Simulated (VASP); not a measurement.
# AlGaAs2 (P-4m2) in VASP: single point with PBE

Aim: the single point of AlGaAs2 with PBE.

Everything below comes from runs of VASP 6.6.1. Logs are shortened: lines on timing, memory, paths and dates and some standing lists are left out, and cuts for length are marked.

### 1 The cell of the first run

Symmetry: P-4m2, No. 115, tetragonal system. Conventional cell: a = 3.869 Å, b = 3.869 Å, c = 5.472 Å, α = 90.00°, β = 90.00°, γ = 90.00°. Al (site symmetry -4m2) has 4 As at 2.37 Å within 3.1 Å. Ga (site symmetry -4m2) has 4 As at 2.37 Å within 3.1 Å. As (site symmetry 2mm) has 2 Al at 2.37 Å and 2 Ga at 2.37 Å within 3.1 Å.

### 2 Single point, PBE

The input, INCAR:

```
SYSTEM = AlGaAs2
PREC = Accurate
ENCUT = 520
EDIFF = 1E-6
ISMEAR = 0
SIGMA = 0.1
LREAL = .False.
LASPH = .True.
NELM = 100
ALGO = Normal
ISIF = 2
LWAVE = .False.
LCHARG = .False.
GGA = PE
NBANDS = 21
```

The input, KPOINTS:

```
regular mesh
0
Gamma
  4 4 4
  0 0 0
```

The input, POSCAR:

```
AlGaAs2
1.0
    3.8690643400      0.0000000000      0.0000000000
    0.0000000000      3.8690643400      0.0000000000
    0.0000000000      0.0000000000      5.4716832700
Al Ga As
1 1 2
Direct
    0.0000000000      0.0000000000      0.0000000000
    0.5000000000      0.5000000000      0.5000000000
    0.5000000000      0.0000000000      0.2500000000
    0.0000000000      0.5000000000      0.7500000000
```

Potentials or basis: VASP PAW PBE potentials, release 64 (Al, Ga_d, As).

On the command line:

```sh
$ cat potpaw_PBE.64/Al/POTCAR potpaw_PBE.64/Ga_d/POTCAR potpaw_PBE.64/As/POTCAR > POTCAR
$ mpirun -np 1 vasp_std > vasp.out
```

OUTCAR:

```text
SYSTEM = AlGaAs2
   PREC = Accurate
   ENCUT = 520
   EDIFF = 1E-6
   ISMEAR = 0
   LREAL = .False.
   LASPH = .True.
   NELM = 100
   ISIF = 2
   GGA = PE

 ion  position               nearest neighbor table
   1  0.000  0.000  0.000-   3 2.37   4 2.37   4 2.37   3 2.37
   2  0.500  0.500  0.500-   3 2.37   4 2.37   3 2.37   4 2.37
   3  0.500  0.000  0.250-   1 2.37   2 2.37   2 2.37   1 2.37
   4  0.000  0.500  0.750-   1 2.37   2 2.37   1 2.37   2 2.37

  LATTYP: Found a simple tetragonal cell.
 ALAT       =     3.8690643400
 C/A-ratio  =     1.4142135641

  Lattice vectors:

 A1 = (   3.8690643400,   0.0000000000,   0.0000000000)
 A2 = (   0.0000000000,   3.8690643400,   0.0000000000)
 A3 = (   0.0000000000,   0.0000000000,   5.4716832700)

Analysis of symmetry for initial positions (statically):
=====================================================================
 Subroutine PRICEL returns:
 Original cell was already a primitive cell.

 Routine SETGRP: Setting up the symmetry group for a
 simple tetragonal supercell.

 Subroutine GETGRP returns: Found  8 space group operations
 (whereof  8 operations were pure point group operations)
 out of a pool of 16 trial point group operations.

The static configuration has the point symmetry D_2d.

Analysis of symmetry for dynamics (positions and initial velocities):
=====================================================================
 Subroutine PRICEL returns:
 Original cell was already a primitive cell.

 Routine SETGRP: Setting up the symmetry group for a
 simple tetragonal supercell.

 Subroutine GETGRP returns: Found  8 space group operations
 (whereof  8 operations were pure point group operations)
 out of a pool of 16 trial point group operations.

The dynamic configuration has the point symmetry D_2d.

 Subroutine INISYM returns: Found  8 space group operations
 (whereof  8 operations are pure point group operations),
 and found     1 'primitive' translations

----------------------------------------------------------------------------------------

                                     Primitive cell

  volume of cell :      81.9092

  direct lattice vectors                    reciprocal lattice vectors
     3.869064340  0.000000000  0.000000000     0.258460421  0.000000000  0.000000000
     0.000000000  3.869064340  0.000000000     0.000000000  0.258460421  0.000000000
[... 81 lines left out ...]
   NELM   =    100;   NELMIN=  2; NELMDL= -5     # of ELM steps
   EDIFF  = 0.1E-05   stopping-criterion for ELM
   LREAL  =      F    real-space projection
   EDIFFG = 0.1E-04   stopping-criterion for IOM
   NSW    =      0    number of steps for IOM
   IBRION =     -1    ionic relax: 0-MD 1-quasi-New 2-CG
   NFREE  =      0    steps in history (QN), initial steepest desc. (CG)
   ISIF   =      2    stress and relaxation
   ISYM   =      2    0-nonsym 1-usesym 2-fastsym
   POTIM  = 0.5000    time-step for ionic-motion
   TEBEG  =    0.0;   TEEND  =   0.0 temperature during run
   PSTRESS=    0.0 pullay stress
   NELECT =      26.0000    total number of electrons
   NUPDOWN=      -1.0000    fix difference up-down
   EMIN   =  10.00;   EMAX   =-10.00  energy-range for DOS
   EFERMI =   0.00;   METHOD = LEGACY
   ISMEAR =     0;   SIGMA  =   0.10  broadening in eV -4-tet -1-fermi 0-gaus
   EFERMI_NEDOS =   21; number of points for ismear=-14 and -15
   IALGO  =     38    algorithm
   IMIX   =      4    mixing-type and parameters
     AMIX     =   0.40;   BMIX     =  1.00
     AMIX_MAG =   1.60;   BMIX_MAG =  1.00
  volume/ion in A,a.u.               =      20.48       138.19
  Fermi-wavevector in a.u.,A,eV,Ry     =   1.116748  2.110347 16.968166  1.247125
  Thomas-Fermi vector in A             =   2.253364
   LORBIT       =      0    0 simple, 1 ext, 2 COOP (PROOUT), +10 PAW based schemes
   GGA     = PE    functional components
   LHFCALC =     F    Hartree Fock is set to
   AEXX    =    0.0000 exact exchange contribution
   IVDW    =     0    specifies the selected vdW correction
   LEPSILON=     F    determine dielectric tensor
   LRPA    =     F    only Hartree local field effects (RPA)
 non-spin polarized calculation
 Gauss-broadening in eV      SIGMA  =   0.10
  energy-cutoff  :      520.00
  volume of cell :       81.91
 maximum number of plane-waves:      2248
 NGX is ok and might be reduce to    30
   NGX = 15   NGY = 15   NGZ = 21

 number of electron      25.9999988 magnetization

 Free energy of the ion-electron system (eV)
  ---------------------------------------------------
  ext. energy  EPLUGINS =         0.00000000
  ---------------------------------------------------
  free energy    TOTEN  =       -17.09602240 eV

  energy without entropy =      -17.09602240  energy(sigma->0) =      -17.09602240

 E-fermi :   5.3466     XC(G=0):  -9.7342

 val. band max:        4.8669560563   @ k =   0.0000   0.0000   0.0000
 cond. band min:       6.0993278052   @ k =   0.5000   0.5000   0.0000
 fundamental gap:      1.2323717489
 Fermi energy:         5.3465518869

 k-point     1 :       0.0000    0.0000    0.0000
  band No.  band energies     occupation
      1     -10.0157      2.00000
      2      -9.9109      2.00000
      3      -9.9109      2.00000
      4      -9.8609      2.00000
      5      -9.8233      2.00000
      6      -8.1211      2.00000
[... 421 lines left out ...]
     20      10.8106      0.00000
     21      11.2763      0.00000

------------------------ aborting loop because EDIFF is reached ----------------------------------------

  FORCE on cell =-STRESS in cart. coord.  units (eV):
  Direction    XX          YY          ZZ          XY          YZ          ZX
  --------------------------------------------------------------------------------------
  -------------------------------------------------------------------------------------
  Total        6.8222609      6.8222609      6.1911302      0.0000000      0.0000000     -0.0000000
  in kB      133.4461517    133.4461517    121.1009828      0.0000000      0.0000000     -0.0000000
  external PRESSURE =     129.3310954 kB  Pullay stress =       0.0000000 kB

 VOLUME and BASIS-vectors are now :
 -----------------------------------------------------------------------------
  energy-cutoff  :      520.00
  volume of cell :       81.91
      direct lattice vectors                 reciprocal lattice vectors
     3.869064340  0.000000000  0.000000000     0.258460421  0.000000000  0.000000000
     0.000000000  3.869064340  0.000000000     0.000000000  0.258460421  0.000000000
     0.000000000  0.000000000  5.471683270     0.000000000  0.000000000  0.182759116

 POSITION                                       TOTAL-FORCE (eV/Angst)
 -----------------------------------------------------------------------------------
      0.00000      0.00000      0.00000         0.000000      0.000000      0.000000
      1.93453      1.93453      2.73584         0.000000     -0.000000      0.000000
      1.93453      0.00000      1.36792         0.000000      0.000000     -0.130668
      0.00000      1.93453      4.10376        -0.000000      0.000000      0.130668
 -----------------------------------------------------------------------------------
    total drift:                                0.000000      0.000000      0.000000

  FREE ENERGIE OF THE ION-ELECTRON SYSTEM (eV)
  ---------------------------------------------------
  free  energy   TOTEN  =       -17.0960224009 eV

  energy  without entropy=      -17.0960224009  energy(sigma->0) =      -17.09602240
```

OSZICAR:

```text
N       E                     dE             d eps       ncg     rms          rms(c)
DAV:   1     0.161359684538E+03    0.16136E+03   -0.11284E+04   761   0.140E+03
DAV:   2     0.130520792343E+01   -0.16005E+03   -0.15265E+03   797   0.372E+02
DAV:   3    -0.170138280025E+02   -0.18319E+02   -0.18004E+02   925   0.923E+01
DAV:   4    -0.175536410135E+02   -0.53981E+00   -0.53893E+00   890   0.166E+01
DAV:   5    -0.175653939915E+02   -0.11753E-01   -0.11751E-01   936   0.237E+00    0.485E+00
DAV:   6    -0.171657845636E+02    0.39961E+00   -0.53672E-01  1192   0.109E+01    0.297E+00
DAV:   7    -0.170932059968E+02    0.72579E-01   -0.31766E-01   937   0.307E+00    0.810E-01
DAV:   8    -0.170947435542E+02   -0.15376E-02   -0.28244E-02   926   0.184E+00    0.275E-01
DAV:   9    -0.170958408406E+02   -0.10973E-02   -0.30999E-03   859   0.482E-01    0.807E-02
DAV:  10    -0.170959103652E+02   -0.69525E-04   -0.21984E-04  1147   0.148E-01    0.402E-02
DAV:  11    -0.170960163872E+02   -0.10602E-03   -0.11733E-04   826   0.653E-02    0.925E-03
DAV:  12    -0.170960219311E+02   -0.55439E-05   -0.83755E-06   984   0.166E-02    0.388E-03
DAV:  13    -0.170960224009E+02   -0.46979E-06   -0.13621E-06   715   0.661E-03
   1 F= -.17096022E+02 E0= -.17096022E+02  d E =-.180742E-12
```

Wall time 21 s (1 thread of AMD EPYC 7R13 (Zen 3), shared host); peak memory 0.17 GiB.

What came out:

- Free energy: -17.0960 eV
- Pressure: 12.9 GPa
- Largest force: 0.131 eV/Å
- Band gap on the k mesh: 1.23 eV, indirect (least direct gap 1.33 eV)

Forces on the atoms (eV/Å):
```
Al   0.000  0.000  0.000
Ga   0.000  0.000  0.000
As   0.000  0.000 -0.131
As   0.000  0.000  0.131
```

Levels at points of the mesh, in eV from the valence-band top:
| k point | band 11 | band 12 | band 13 | band 14 | band 15 | band 16 |
| --- | --- | --- | --- | --- | --- | --- |
| (0.00, 0.00, 0.00) | -0.08 | 0.00 | 0.00 | 1.33 | 1.56 | 2.47 |
| (0.50, 0.00, 0.00) | -3.51 | -1.20 | -1.19 | 3.17 | 3.31 | 5.92 |
| (0.50, 0.50, 0.00) | -2.74 | -2.74 | -2.69 | 1.23 | 1.23 | 1.42 |
| (0.00, 0.00, 0.50) | -1.86 | -1.58 | -1.58 | 2.01 | 2.40 | 3.74 |
| (0.50, 0.00, 0.50) | -1.13 | -1.06 | -1.05 | 1.40 | 2.43 | 4.49 |
| (0.50, 0.50, 0.50) | -3.70 | -3.52 | -3.52 | 4.50 | 4.50 | 5.36 |

A k mesh can miss the band edges. PBE gaps usually lie below the measured ones, often by a third to a half.
